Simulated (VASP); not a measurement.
MnTlCl3, 5 atoms in the cell. It takes space group Pm-3m (No. 221, cubic). The conventional cell has a = 4.849 Å, b = 4.849 Å, c = 4.849 Å, α = 90.00°, β = 90.00°, γ = 90.00°. Mn (site symmetry m-3m) has 6 Cl at 2.42 Å within 3.2 Å. Within 4.5 Å of Tl (site symmetry m-3m) lie 12 Cl at 3.43 Å and 8 Mn at 4.20 Å. Cl (site symmetry 4/mmm) has 2 Mn at 2.42 Å within 3.2 Å.  This cell differs from its parent crystal: equal strain along all axes, cell held: -2.0 %.

| Item | Value |
| --- | --- |
| Program | VASP 6.6.1 |
| Task | single point |
| Functional | PBEsol |
| Potentials or basis | VASP PAW PBE potentials, release 64 (Mn_pv, Tl_d, Cl) |
| Cutoff | 520 eV |
| k mesh | 6 × 6 × 6 |
| Occupations | gaussian, width 0.02 eV |
| Spin | collinear spin, ferromagnetic start |
| Starting moments | [4.74, 0.0, 0.0, 0.0, 0.0] μB |
| Dipole correction | no |
| Further INCAR settings | ALGO = Normal; EDIFF = 1e-06; NBANDS = 36 |

Potentials or basis: VASP PAW PBE potentials, release 64 (Mn_pv, Tl_d, Cl).

Run with:

```bash
$ cat potpaw_PBE.64/Mn_pv/POTCAR potpaw_PBE.64/Tl_d/POTCAR potpaw_PBE.64/Cl/POTCAR > POTCAR
$ mpirun -np 1 vasp_std > vasp.out
```

Hardware: 1 thread of Intel Xeon 8259CL, on a shared host.

Task: Estimate the wall time of this run.

Result: It took 3.7 min on 1 thread of Intel Xeon 8259CL (shared host), peak memory 0.32 GiB. Counts: scf iterations 15, k points 20.
